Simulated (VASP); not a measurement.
A run of VASP 6.6.1 is set up as follows.

File INCAR:

```
SYSTEM = W
PREC = Accurate
ENCUT = 500
EDIFF = 1E-6
ISMEAR = 0
SIGMA = 0.05
LREAL = .False.
LASPH = .True.
NELM = 200
ALGO = Normal
ISIF = 2
LWAVE = .False.
LCHARG = .True.
MAGMOM = 0 0 0 0 0 0
LORBIT = 11
LSORBIT = .True.
GGA_COMPAT = .False.
LORBMOM = .True.
LMAXMIX = 4
GGA = PE
LVHAR = .True.
NBANDS = 40
```

File KPOINTS:

```
regular mesh
0
Gamma
  18 18 8
  0 0 0
```

Contents of POSCAR:

```
W
1.0
    2.7867037760      0.0000000000      0.0000000000
   -1.3933518880      2.4133562629      0.0000000000
    0.0000000000      0.0000000000      4.9508304669
W
2
Direct
    0.3333333333      0.6666666667      0.7500000000
    0.6666666667      0.3333333333      0.2500000000
```

Potentials or basis: VASP PAW PBE potentials, release 64 (W_sv).

Launch:

```sh
$ cat potpaw_PBE.64/W_sv/POTCAR > POTCAR
$ mpirun -np 1 vasp_ncl > vasp.out
```

Problem. What does it give for the net moment?

Solution. 0.00 μB per cell.

Problem. Predict the pressure.

Solution. -0.6 GPa.

Moments on the atoms (μB; x, y, z):
```
W   0.00 0.00 0.00
W   0.00 0.00 0.00
```

Run time: the PBE single point with spin-orbit coupling behind this (2 atoms in its input) needed 8.6 min of wall time on one MPI rank of Intel Xeon 8259CL. The host was shared with other jobs.
